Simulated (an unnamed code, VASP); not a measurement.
# Two plane-wave programs on CdTeO4

```xyz
6
Lattice="3.8037 0.0000 0.0000 -1.9018 3.2941 0.0000 0.0000 0.0000 7.7046" Properties=species:S:1:pos:R:3 pbc="T T T"
Cd    0.0000    0.0000    3.8523
Te    0.0000    0.0000    0.0000
O     0.0000    2.1961    0.0000
O     1.9018    1.0980    0.0000
O     0.0000    0.0000    5.7933
O     0.0000    0.0000    1.9112
```

Alike in both runs: functional PBE; k mesh 6 × 6 × 4; occupations gaussian, width 0.1 eV; no spin polarisation.

The unnamed code relaxed the structure, and its values are those at the end. VASP's run is a single point on that final structure, the one shown.

|  | VASP | unnamed code |
| --- | --- | --- |
| version | VASP 6.6.1 | unnamed code |
| potentials or method | VASP PAW PBE potentials, release 64 (Cd, Te, O) | scalar-relativistic, plane waves, PAW |
| plane-wave cutoff (eV) | 520 | 420 |
| valence electrons in the cell | 42 | 60 |

|  | VASP | unnamed code | unnamed code less VASP |
| --- | --- | --- | --- |
| gap on the k mesh at the Fermi level (eV) | none | none | - |
| pressure (GPa) | 0.4 | 0.1 | -0.28 |
| rms of the force components (eV/Å) | 0.097 | 0.005 | -0.0916 |

A gap of «none» marks a metal or a gap that the smearing closes. VASP's potentials hold 42 valence electrons a cell and the unnamed code's 60, so a difference there can come from the potentials and not from the codes.

Neither program's run includes spin-orbit coupling.

How long it took:

|  | unnamed code | VASP |
| --- | --- | --- |
| wall time | 114 s | not given |
| run on | 1 thread | 1 core |
| processor | Intel Xeon at 2.5 GHz (Skylake/Cascade Lake) | Intel Xeon 6975P-C (Granite Rapids) |
| launch command | `dft run input.yaml --threads 1 --pin off --max-ram 2560MiB --backend cpu --events-out ev --progress --plain --runs-dir out` | `mpirun -np 1 vasp_std > vasp.out` |

Each run was timed once on a host shared with other jobs, which can slow it. The unnamed code's time covers its whole relaxation, of 10 steps. The unnamed code was a development build. These times show the scale of the cost.
